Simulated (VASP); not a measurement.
A run of VASP 6.6.1:

Contents of INCAR:

```
ALGO = Normal
EDIFF = 1E-6
ENCUT = 520
GGA = PS
ISIF = 2
ISMEAR = -1
ISPIN = 2
LASPH = T
LCHARG = F
LMAXMIX = 4
LORBIT = 11
LREAL = F
LWAVE = F
MAGMOM = 2 0 0
NBANDS = 20
NELM = 150
PREC = Accurate
SIGMA = 0.05
```

File KPOINTS:

```
k-points
0
Gamma
  11 11 11
```

The input POSCAR:

```
CoSi2
1.0
    0.0000000000      2.6462455558      2.6462455558
    2.6462455558      0.0000000000      2.6462455558
    2.6462455558      2.6462455558      0.0000000000
Co Si
1 2
Direct
    0.0000000000      0.0000000000      0.0000000000
    0.2500000000      0.2500000000      0.2500000000
    0.7500000000      0.7500000000      0.7500000000
```

Potentials or basis: VASP PAW PBE potentials, release 64 (Co, Si).

The run is started by

```console
$ cat potpaw_PBE.64/Co/POTCAR potpaw_PBE.64/Si/POTCAR > POTCAR
$ mpirun -np 1 vasp_std > vasp.out
```

Hardware: 1 thread of AMD EPYC 9R45 96-Core Processor (Zen 5), with other jobs on the host.

**Question.** Estimate the wall time of this run.

**Answer.** Wall time 50 s on 1 thread of AMD EPYC 9R45 96-Core Processor (Zen 5) (shared host), peak memory 0.18 GiB. Counts: scf iterations 14, k points 56.
